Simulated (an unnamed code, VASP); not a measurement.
Tl: VASP beside the unnamed code

```
CELL_PARAMETERS angstrom
3.61243 0.00000 0.00000
-1.80621 3.12846 0.00000
0.00000 0.00000 5.56527
ATOMIC_POSITIONS crystal
Tl 0.33333 0.66667 0.75000
Tl 0.66667 0.33333 0.25000
```

Alike in both runs: functional PBE; k mesh 15 × 15 × 8; occupations gaussian, width 0.1 eV; no spin polarisation.

The unnamed code relaxed the structure, and its values are those at the end. VASP's run is a single point on that final structure, the one shown.

```csv
,VASP,unnamed code
version,VASP 6.6.1,unnamed code
potentials or method,"VASP PAW PBE potentials, release 64 (Tl_d)","scalar-relativistic, plane waves, PAW"
plane-wave cutoff (eV),520,420
valence electrons in the cell,26,26
```

The unnamed code gave:

* gap on the k mesh at the Fermi level (eV): none
* pressure (GPa): 0.0

Question: Estimate VASP's values.

Answer: gap on the k mesh at the Fermi level (eV): none; pressure (GPa): -0.1.

A gap of «none» marks a metal or a gap that the smearing closes. With one functional, cell and mesh, what is left measures potentials, basis and numerics.

Neither program's run includes spin-orbit coupling.

Time and hardware:

|  | VASP | unnamed code |
| --- | --- | --- |
| wall time | not given | 23 s |
| run on | 1 core | 2 threads |
| processor | Intel Xeon 6975P-C (Granite Rapids) | Arm Neoverse V1 |
| launch command | `mpirun -np 1 vasp_std > vasp.out` | `dft run input.yaml --threads 2 --pin off --max-ram 5632MiB --backend cpu --events-out ev --progress --plain --runs-dir out` |

Each run was timed once on a shared host, so it is rough. The unnamed code's time covers its whole relaxation, of 7 steps. The unnamed code was a development build.
